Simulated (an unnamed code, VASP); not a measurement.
**One calculation of P, two programs**

```xyz
4
Lattice="1.6746 -4.9478 0.0000 1.6746 4.9478 0.0000 0.0000 0.0000 3.8298" Properties=species:S:1:pos:R:3 pbc="T T T"
P     1.6746    3.8477    3.6117
P     1.6746   -1.1001    2.1330
P     1.6746   -3.8477    0.2181
P     1.6746    1.1001    1.6968
```

Alike in both runs: functional PBEsol; dispersion D3(BJ); k mesh 14 × 14 × 12; occupations gaussian, width 0.1 eV; no spin polarisation.

The unnamed code relaxed the structure, and its values are those at the end. VASP's run is a single point on that final structure, the one shown.

|  | VASP | unnamed code |
| --- | --- | --- |
| version | VASP 6.6.1 | unnamed code |
| potentials or method | VASP PAW PBE potentials, release 64 (P) | scalar-relativistic, plane waves, PAW |
| plane-wave cutoff (eV) | 520 | 420 |
| valence electrons in the cell | 20 | 20 |

```tsv
	VASP	unnamed code	unnamed code less VASP
gap on the k mesh at the Fermi level (eV)	none	none	-
pressure (GPa)	0.0	0.0	+0.03
rms of the force components (eV/Å)	0.023	0.001	-0.0216
```

VASP's potentials were made for PBE, not for PBEsol. A gap of «none» marks a metal or a gap that the smearing closes.

Cost of the runs:

- unnamed code: 261 s of wall time on 1 thread of an Intel Xeon Platinum 8259CL (Skylake/Cascade Lake), started by `dft run input.yaml --threads 1 --pin off --max-ram 2560MiB --backend cpu --events-out ev --progress --plain --runs-dir out`.

Each time is that of a single run on a shared host, so it is rough. The unnamed code's time covers its whole relaxation, of 10 steps. The unnamed code was a development build. These times show the scale of the cost.
